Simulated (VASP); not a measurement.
Wanted: the native input for a VASP 6.6.1 run.

| Quantity | Value |
| --- | --- |
| Task | single point |
| Functional | PBE |
| Potentials or basis | VASP PAW PBE potentials, release 64 (Re) |
| Cutoff | 600 eV |
| k mesh | 18 × 18 × 10 |
| Occupations | gaussian, width 0.1 eV |
| Spin | no spin polarisation |
| Dipole correction | no |
| Further INCAR settings | ALGO = Normal; EDIFF = 1e-06; NBANDS = 14 |

The structure of Re lies in POSCAR:

```
Re
1.0
    2.7750512334      0.0000000000      0.0000000000
   -1.3875256167      2.4032648650      0.0000000000
    0.0000000000      0.0000000000      4.4847166337
Re
2
Direct
    0.3333333333      0.6666666667      0.2500000000
    0.6666666667      0.3333333333      0.7500000000
```

One way to write it, as run:

INCAR

```
  PREC = Accurate
  ENCUT = 600
  EDIFF = 1E-6
  ISMEAR = 0
  SIGMA = 0.1
  LREAL = F
  LASPH = T
  NELM = 120
  ALGO = Normal
  ISIF = 2
  LWAVE = F
  LCHARG = F
  GGA = PE
  NBANDS = 14
  GGA_COMPAT = F
```

KPOINTS

```
regular mesh
0
Gamma
  18 18 10
```

Potentials or basis: VASP PAW PBE potentials, release 64 (Re).

Run with:

```console
$ cat potpaw_PBE.64/Re/POTCAR > POTCAR
$ mpirun -np 1 vasp_std > vasp.out
```

It gave:

```
Pressure               : -0.5 GPa
Band gap on the k mesh : zero (bands 7 and 8 overlap by 3.08 eV)
```

Caveat: spin-orbit coupling is left out, which moves the levels of the heavy elements.

It took 79 s on 1 thread of Intel Xeon 8481C, on a shared host, peak memory 0.23 GiB.
